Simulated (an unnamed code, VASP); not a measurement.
**One calculation of RbN, two programs**

INCAR

```
SYSTEM = RbN
ALGO = Normal ; EDIFF = 1E-6
EDIFFG = -0.01 ; ENCUT = 600
GGA = PE ; IBRION = 2
ISIF = 3 ; ISMEAR = 0
LASPH = .TRUE. ; LCHARG = .FALSE.
LREAL = .FALSE. ; LWAVE = .FALSE.
NELM = 100 ; NSW = 100
PREC = Accurate ; SIGMA = 0.1
```

KPOINTS

```
k-points
0
G
  16 16 16
  0 0 0
```

File POSCAR:

```
RbN
1.0
    2.5009338530     -2.5254428859      0.0000000000
    2.5009338530      2.5254428859      0.0000000000
    0.0000000000      0.0000000000      3.5716240892
Rb N
1 1
Direct
    0.5000000000      0.5000000000      0.0000000000
    0.0000000000      0.0000000000      0.5000000000
```

Input for the unnamed code:

```yaml
crystal:
  lattice:
    - [2.500933853, -2.5254428859, 0.0]
    - [2.500933853, 2.5254428859, 0.0]
    - [0.0, 0.0, 3.5716240892]
  atoms:
    - { symbol: Rb, position: [0.5, 0.5, 0.0] }
    - { symbol: "N", position: [0.0, 0.0, 0.5] }
basis:
  ecutwfc: 420
kpoints:
  mp_grid: { grid: [16, 16, 16] }
hamiltonian:
  xc: pbe
scf:
  occupations: { method: gaussian, width: 0.1 }
output:
  forces: true
  stress: true
  eigenvalues: true
relax:
  adjacent_minimum: "off"
  f_tol: 0.01
  max_steps: 80
  cell: { stress_tol: 0.05 }
```

Alike in both runs: task relaxation of cell and atoms; functional PBE; k mesh 16 × 16 × 16; occupations gaussian, width 0.1 eV; no spin polarisation.

|  | VASP | unnamed code |
| --- | --- | --- |
| version | VASP 6.6.1 | unnamed code |
| potentials or method | VASP PAW PBE potentials, release 64 (Rb_sv, N) | scalar-relativistic, plane waves, PAW |
| plane-wave cutoff (eV) | 600 | 420 |
| valence electrons in the cell | 14 | 14 |

The unnamed code gave:

```
gap on the k mesh at the Fermi level, each at its own relaxed structure (eV)  : none
relaxed volume (Å³/atom)                                                      : 22.55
relaxed length of the cell vector where the two differ most in proportion (Å) : 3.568
```

Problem. Which values does VASP return?

Solution. gap on the k mesh at the Fermi level, each at its own relaxed structure (eV): none; relaxed volume (Å³/atom): 22.58; relaxed length of the cell vector where the two differ most in proportion (Å): 3.571.

A gap of «none» marks a metal or a gap that the smearing closes.

Run times:

- unnamed code: 69 s of wall time on 1 thread of an Arm Neoverse V2, started by `dft run input.yaml --threads 1 --pin off --max-ram 2048MiB --backend cpu --events-out ev --progress --plain --runs-dir out`.

Each run was timed once on a host shared with other jobs, which can slow it. The unnamed code's time covers its whole relaxation, of 4 steps. The unnamed code was a development build. These times show the scale of the cost.
